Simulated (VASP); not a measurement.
# Zn15S16 (a cell with a defect) in VASP: electric field gradients with PBE

Aim: the electric field gradients of Zn15S16 (a cell with a defect) with PBE.

Program: VASP 6.6.1. These are calculated values, not measurements. Logs are shortened: lines on timing, memory, paths and dates and some standing lists are left out, and cuts for length are marked.

### Step 1. The cell of the first run

The cell holds a defect, 31 atoms: a = 7.645 Å, b = 7.645 Å, c = 12.520 Å, α = 90.00°, β = 90.00°, γ = 120.00°.

### Step 2. Electric field gradients, PBE, collinear spin (atoms taken out)

File INCAR:

```
SYSTEM = Zn15S16
PREC = Accurate
ENCUT = 520
EDIFF = 1E-8
ISMEAR = -1
SIGMA = 0.01
LREAL = Auto
LASPH = .True.
NELM = 150
ALGO = Normal
ISIF = 2
LWAVE = .False.
LCHARG = .False.
ISPIN = 2
MAGMOM = 0 0 0 0 0 0 0 0 0 0 0 0 0 0 0 0.5 0 0 0 0 0 0 0 0 0 0 0 0.5 0 0.5 0.5
LORBIT = 11
GGA = PE
LEFG = .True.
NELECT = 277.0
NBANDS = 163
LUSENCCL = .False.
```

File KPOINTS:

```
regular mesh
0
Gamma
  3 3 2
  0 0 0
```

File POSCAR:

```
Zn15S16
1.0
    7.6454000000      0.0000000000      0.0000000000
   -3.8227000000      6.6211106220      0.0000000000
    0.0000000000      0.0000000000     12.5200000000
Zn S
15 16
Direct
    0.0000000000      0.5000000000      0.0000000000
    0.5000000000      0.0000000000      0.0000000000
    0.5000000000      0.5000000000      0.0000000000
    0.0000000000      0.0000000000      0.5000000000
    0.0000000000      0.5000000000      0.5000000000
    0.5000000000      0.0000000000      0.5000000000
    0.5000000000      0.5000000000      0.5000000000
    0.1666666666      0.3333333334      0.2500000000
    0.1666666666      0.8333333334      0.2500000000
    0.6666666666      0.3333333334      0.2500000000
    0.6666666666      0.8333333334      0.2500000000
    0.3333333334      0.1666666666      0.7500000000
    0.3333333334      0.6666666666      0.7500000000
    0.8333333334      0.1666666666      0.7500000000
    0.8333333334      0.6666666666      0.7500000000
    0.0000000000      0.0000000000      0.1875000000
    0.0000000000      0.5000000000      0.1875000000
    0.5000000000      0.0000000000      0.1875000000
    0.5000000000      0.5000000000      0.1875000000
    0.0000000000      0.0000000000      0.6875000000
    0.0000000000      0.5000000000      0.6875000000
    0.5000000000      0.0000000000      0.6875000000
    0.5000000000      0.5000000000      0.6875000000
    0.1666666666      0.3333333334      0.4375000000
    0.1666666666      0.8333333334      0.4375000000
    0.6666666666      0.3333333334      0.4375000000
    0.6666666666      0.8333333334      0.4375000000
    0.3333333334      0.1666666666      0.9375000000
    0.3333333334      0.6666666666      0.9375000000
    0.8333333334      0.1666666666      0.9375000000
    0.8333333334      0.6666666666      0.9375000000
```

Potentials or basis: VASP PAW PBE potentials, release 64 (Zn, S).

Command:

```console
$ cat potpaw_PBE.64/Zn/POTCAR potpaw_PBE.64/S/POTCAR > POTCAR
$ mpirun -np 1 vasp_std > vasp.out
```

OUTCAR:

```text
SYSTEM = Zn15S16
   PREC = Accurate
   ENCUT = 520
   EDIFF = 1E-8
   ISMEAR = -1
   LREAL = Auto
   LASPH = .True.
   NELM = 150
   ISIF = 2
   ISPIN = 2
   LORBIT = 11
   GGA = PE
   NELECT = 277.0

 ion  position               nearest neighbor table
   1  0.000  0.500  0.000-  31 2.34  30 2.34  29 2.34  17 2.35
   2  0.500  0.000  0.000-  28 2.34  29 2.34  30 2.34  18 2.35
   3  0.500  0.500  0.000-  29 2.34  28 2.34  31 2.34  19 2.35
   4  0.000  0.000  0.500-  25 2.34  24 2.34  27 2.34  20 2.35
   5  0.000  0.500  0.500-  24 2.34  25 2.34  26 2.34  21 2.35
   6  0.500  0.000  0.500-  27 2.34  26 2.34  25 2.34  22 2.35
   7  0.500  0.500  0.500-  26 2.34  27 2.34  24 2.34  23 2.35
   8  0.167  0.333  0.250-  17 2.34  16 2.34  19 2.34  24 2.35
   9  0.167  0.833  0.250-  16 2.34  17 2.34  18 2.34  25 2.35
  10  0.667  0.333  0.250-  19 2.34  18 2.34  17 2.34  26 2.35
  11  0.667  0.833  0.250-  18 2.34  19 2.34  16 2.34  27 2.35
  12  0.333  0.167  0.750-  22 2.34  23 2.34  20 2.34  28 2.35
  13  0.333  0.667  0.750-  23 2.34  22 2.34  21 2.34  29 2.35
  14  0.833  0.167  0.750-  20 2.34  21 2.34  22 2.34  30 2.35
  15  0.833  0.667  0.750-  21 2.34  20 2.34  23 2.34  31 2.35
  16  0.000  0.000  0.188-   9 2.34   8 2.34  11 2.34
  17  0.000  0.500  0.188-   8 2.34   9 2.34  10 2.34   1 2.35
  18  0.500  0.000  0.188-  11 2.34  10 2.34   9 2.34   2 2.35
  19  0.500  0.500  0.188-  10 2.34  11 2.34   8 2.34   3 2.35
  20  0.000  0.000  0.688-  14 2.34  15 2.34  12 2.34   4 2.35
  21  0.000  0.500  0.688-  15 2.34  14 2.34  13 2.34   5 2.35
  22  0.500  0.000  0.688-  12 2.34  13 2.34  14 2.34   6 2.35
  23  0.500  0.500  0.688-  13 2.34  12 2.34  15 2.34   7 2.35
  24  0.167  0.333  0.438-   5 2.34   4 2.34   7 2.34   8 2.35
  25  0.167  0.833  0.438-   4 2.34   5 2.34   6 2.34   9 2.35
  26  0.667  0.333  0.438-   7 2.34   6 2.34   5 2.34  10 2.35
  27  0.667  0.833  0.438-   6 2.34   7 2.34   4 2.34  11 2.35
  28  0.333  0.167  0.938-   2 2.34   3 2.34  12 2.35
  29  0.333  0.667  0.938-   3 2.34   2 2.34   1 2.34  13 2.35
  30  0.833  0.167  0.938-   1 2.34   2 2.34  14 2.35
  31  0.833  0.667  0.938-   1 2.34   3 2.34  15 2.35

  LATTYP: Found a hexagonal cell.
 ALAT       =     7.6454000000
 C/A-ratio  =     1.6375859994

  Lattice vectors:

 A1 = (   7.6454000000,   0.0000000000,   0.0000000000)
 A2 = (  -3.8227000000,   6.6211106220,   0.0000000000)
 A3 = (   0.0000000000,   0.0000000000,  12.5200000000)

Analysis of symmetry for initial positions (statically):
=====================================================================
 Subroutine PRICEL returns:
 Original cell was already a primitive cell.

 Routine SETGRP: Setting up the symmetry group for a
 hexagonal supercell.

 Subroutine GETGRP returns: Found  6 space group operations
 (whereof  6 operations were pure point group operations)
 out of a pool of 24 trial point group operations.

The static configuration has the point symmetry C_3v.

Analysis of symmetry for dynamics (positions and initial velocities):
=====================================================================
 Subroutine PRICEL returns:
 Original cell was already a primitive cell.

 Routine SETGRP: Setting up the symmetry group for a
 hexagonal supercell.

 Subroutine GETGRP returns: Found  6 space group operations
 (whereof  6 operations were pure point group operations)
 out of a pool of 24 trial point group operations.

The dynamic configuration has the point symmetry C_3v.

Analysis of structural, dynamic, and magnetic symmetry:
=====================================================================
 Subroutine PRICEL returns:
 Original cell was already a primitive cell.

 Routine SETGRP: Setting up the symmetry group for a
 hexagonal supercell.

 Subroutine GETGRP returns: Found  6 space group operations
 (whereof  6 operations were pure point group operations)
 out of a pool of 24 trial point group operations.

The overall configuration has the point symmetry C_3v.

 Subroutine INISYM returns: Found  6 space group operations
 (whereof  6 operations are pure point group operations),
 and found     1 'primitive' translations

----------------------------------------------------------------------------------------

[... 180 lines left out ...]

 val. band max:        2.0506964191   @ k =   0.0000   0.0000   0.0000
 cond. band min:       2.0800202316   @ k =   0.0000   0.0000   0.0000
 fundamental gap:      0.0293238125
 Fermi energy:         2.0783679603

 spin component 1

 k-point     1 :       0.0000    0.0000    0.0000
  band No.  band energies     occupation
      1     -11.3600      1.00000
      2     -10.9404      1.00000
      3     -10.7559      1.00000
      4     -10.5209      1.00000
      5     -10.4969      1.00000
      6     -10.4969      1.00000
[... 907 lines left out ...]
    149       6.8698      0.00000
    150       6.8799      0.00000
 Fermi energy:         2.0783679603

 spin component 2

 k-point     1 :       0.0000    0.0000    0.0000
  band No.  band energies     occupation
      1     -11.3521      1.00000
      2     -10.9331      1.00000
      3     -10.7352      1.00000
      4     -10.5162      1.00000
      5     -10.4907      1.00000
      6     -10.4907      1.00000
[... 907 lines left out ...]
    149       6.8732      0.00000
    150       6.8841      0.00000
 [bands above 150 left out]

------------------------ aborting loop because EDIFF is reached ----------------------------------------

  FORCE on cell =-STRESS in cart. coord.  units (eV):
  Direction    XX          YY          ZZ          XY          YZ          ZX
  --------------------------------------------------------------------------------------
  -------------------------------------------------------------------------------------
  Total       10.5166302     10.5166302     12.1255157      0.0000000      0.0000000      0.0000000
  in kB       26.5859266     26.5859266     30.6531715      0.0000000      0.0000000      0.0000000
  external PRESSURE =      27.9416749 kB  Pullay stress =       0.0000000 kB

 VOLUME and BASIS-vectors are now :
 -----------------------------------------------------------------------------
  energy-cutoff  :      520.00
  volume of cell :      633.78
      direct lattice vectors                 reciprocal lattice vectors
     7.645400000  0.000000000  0.000000000     0.130797604  0.075516032 -0.000000000
    -3.822700000  6.621110622  0.000000000     0.000000000  0.151032064  0.000000000
     0.000000000  0.000000000 12.520000000     0.000000000 -0.000000000  0.079872204

 POSITION                                       TOTAL-FORCE (eV/Angst)
 -----------------------------------------------------------------------------------
     -1.91135      3.31056      0.00000        -0.295394     -0.170546     -0.229448
      3.82270      0.00000      0.00000         0.000000      0.341091     -0.229448
      1.91135      3.31056      0.00000         0.295394     -0.170546     -0.229448
      0.00000      0.00000      6.26000        -0.000000      0.000000     -0.017281
     -1.91135      3.31056      6.26000         0.086377      0.049870      0.074532
      3.82270      0.00000      6.26000        -0.000000     -0.099740      0.074532
[... 23 lines left out ...]
      5.73405      1.10352     11.73750         0.046655     -0.026936     -0.126707
      3.82270      4.41407     11.73750         0.000000      0.053872     -0.126707
 -----------------------------------------------------------------------------------
    total drift:                               -0.000002     -0.000002      0.009515

  FREE ENERGIE OF THE ION-ELECTRON SYSTEM (eV)
  ---------------------------------------------------
  free  energy   TOTEN  =      -102.4776861241 eV

  energy  without entropy=     -102.4762979597  energy(sigma->0) =     -102.47699204

 Electric field gradients (V/A^2)
---------------------------------------------------------------------
 ion       V_xx      V_yy      V_zz      V_xy      V_xz      V_yz
---------------------------------------------------------------------
   1      -1.655    -0.571     2.226    -0.946    -4.274    -2.467
   2      -0.023    -2.203     2.226    -0.003     0.000     4.935
   3      -1.656    -0.568     2.224     0.942     4.274    -2.467
   4       0.118     0.116    -0.234    -0.002    -0.000     0.000
   5       0.001    -1.016     1.014     0.878     0.100     0.058
   6      -1.521     0.507     1.014    -0.002    -0.000    -0.116
[... 23 lines left out ...]
  30      -2.135     7.425    -5.289     8.279   -17.857    10.310
  31      12.205    -6.916    -5.289    -0.000     0.000   -20.620
---------------------------------------------------------------------

 Electric field gradients after diagonalization (V/A^2)
 (convention: |V_zz| > |V_xx| > |V_yy|)
----------------------------------------------------------------------
 ion       V_xx      V_yy      V_zz     asymmetry (V_yy - V_xx)/ V_zz
----------------------------------------------------------------------
   1      -5.397    -0.023     5.420       0.992
   2      -5.397    -0.023     5.420       0.992
   3      -5.396    -0.024     5.420       0.991
   4       0.119     0.115    -0.234       0.017
   5       1.039     0.482    -1.521       0.366
   6       1.039     0.482    -1.521       0.366
[... 23 lines left out ...]
  30      14.534    12.205   -26.738       0.087
  31      14.533    12.205   -26.739       0.087
----------------------------------------------------------------------

           NMR quadrupolar parameters

 Cq : quadrupolar parameter    Cq=e*Q*V_zz/h
 eta: asymmetry parameters     (V_yy - V_xx)/ V_zz
 Q  : nuclear electric quadrupole moment in mb (millibarn)
----------------------------------------------------------------------
 ion       Cq(MHz)       eta       Q (mb)
----------------------------------------------------------------------
   1       0.013       0.992       1.000
   2       0.013       0.992       1.000
   3       0.013       0.991       1.000
   4      -0.001       0.017       1.000
   5      -0.004       0.366       1.000
   6      -0.004       0.366       1.000
[... 23 lines left out ...]
  30      -0.065       0.087       1.000
  31      -0.065       0.087       1.000
----------------------------------------------------------------------

 total charge

# of ion       s       p       d       tot
------------------------------------------
    1        0.524   0.475   9.794  10.793
    2        0.524   0.475   9.794  10.793
    3        0.524   0.475   9.794  10.793
    4        0.521   0.476   9.801  10.798
    5        0.522   0.478   9.801  10.802
    6        0.522   0.478   9.801  10.802
[... 23 lines left out ...]
   30        1.336   2.366   0.000   3.702
   31        1.336   2.366   0.000   3.702
--------------------------------------------------
tot         28.978  45.971 146.982 221.931

 magnetization (x)

# of ion       s       p       d       tot
------------------------------------------
    1       -0.003   0.001   0.011   0.009
    2       -0.003   0.001   0.011   0.009
    3       -0.003   0.001   0.011   0.009
    4       -0.000  -0.000   0.000  -0.000
    5       -0.000  -0.000   0.000   0.000
    6       -0.000  -0.000   0.000   0.000
[... 23 lines left out ...]
   30        0.005   0.154   0.000   0.160
   31        0.005   0.154   0.000   0.160
--------------------------------------------------
tot          0.003   0.530   0.051   0.584
```

It took 3.1 min on 1 × NVIDIA H100 80GB with 1 thread of Intel Xeon 8481C, shared host; peak memory 2 GiB.

What came out:

| Property | Result |
| --- | --- |
| Free energy | -102.4777 eV |
| Largest force | 0.654 eV/Å |
| Net moment | 0.86 μB per cell |
| Site moments | Zn +0.01, -0.00, +0.00 (each value once); S +0.02, +0.00, +0.01, +0.16 (each value once) μB |
| Largest electric field gradient by atom | Zn +5.4, -0.2, -1.5, -14.6, +4.9, -11.6, -3.3 (each value once); S -81.8, +6.3, -3.5, -5.2, -9.6, -1.2, -26.7, +8.2 (each value once) V/Å² |
| Valence electrons inside the program's atomic spheres | Zn 10.79, 10.80 (each value once); S 3.73, 3.76, 3.70 (each value once) |

Forces in eV/Å, atoms in the order of the input:
```
Zn  -0.295 -0.171 -0.229
Zn   0.000  0.341 -0.229
Zn   0.295 -0.171 -0.229
Zn   0.000  0.000 -0.017
Zn   0.086  0.050  0.075
Zn   0.000 -0.100  0.075
Zn  -0.086  0.050  0.075
Zn   0.000 -0.596 -0.271
Zn  -0.516  0.298 -0.271
Zn   0.000  0.000 -0.174
Zn   0.516  0.298 -0.271
Zn   0.044  0.026  0.542
Zn   0.000  0.000  0.115
Zn  -0.044  0.026  0.542
Zn   0.000 -0.051  0.542
S    0.000  0.000  0.104
S    0.040  0.023  0.080
S    0.000 -0.046  0.080
S   -0.040  0.023  0.080
S    0.000  0.000 -0.219
S    0.034  0.020 -0.224
S    0.000 -0.039 -0.224
S   -0.034  0.020 -0.224
S    0.000  0.096  0.197
S    0.083 -0.048  0.197
S    0.000  0.000  0.063
S   -0.083 -0.048  0.197
S   -0.047 -0.027 -0.127
S    0.000  0.000 -0.002
S    0.047 -0.027 -0.127
S    0.000  0.054 -0.127
```

Electric field gradients, principal values (V/Å²):
```csv
atom,least,middle,greatest (by size)
1 Zn,-0.023,-5.397,5.420
2 Zn,-0.023,-5.397,5.420
3 Zn,-0.024,-5.396,5.420
4 Zn,0.115,0.119,-0.234
5 Zn,0.482,1.039,-1.521
6 Zn,0.482,1.039,-1.521
7 Zn,0.485,1.040,-1.524
8 Zn,6.049,8.570,-14.620
9 Zn,6.047,8.571,-14.617
10 Zn,-2.436,-2.440,4.876
11 Zn,6.049,8.570,-14.620
12 Zn,4.975,6.639,-11.614
13 Zn,1.668,1.672,-3.341
14 Zn,4.978,6.636,-11.614
15 Zn,4.975,6.639,-11.614
16 S,40.925,40.926,-81.850
17 S,-0.034,-6.222,6.256
18 S,-0.034,-6.222,6.256
19 S,-0.034,-6.222,6.256
20 S,1.757,1.757,-3.514
21 S,1.174,4.072,-5.245
22 S,1.174,4.072,-5.245
23 S,1.174,4.072,-5.245
24 S,3.418,6.154,-9.573
25 S,3.419,6.154,-9.573
26 S,0.579,0.580,-1.159
27 S,3.418,6.154,-9.573
28 S,12.205,14.533,-26.739
29 S,-4.115,-4.116,8.231
30 S,12.205,14.534,-26.738
31 S,12.205,14.533,-26.739
```

Caveat: the cell carries a net charge on a neutralising background, which shifts energy and pressure; the cell differs from its parent crystal (atoms taken out); the cell is charged against a uniform background, so pressure and absolute levels hang on convention; without QUAD_EFG the Cq values of the log hold for a quadrupole moment of 1 mb, not for the nuclei.
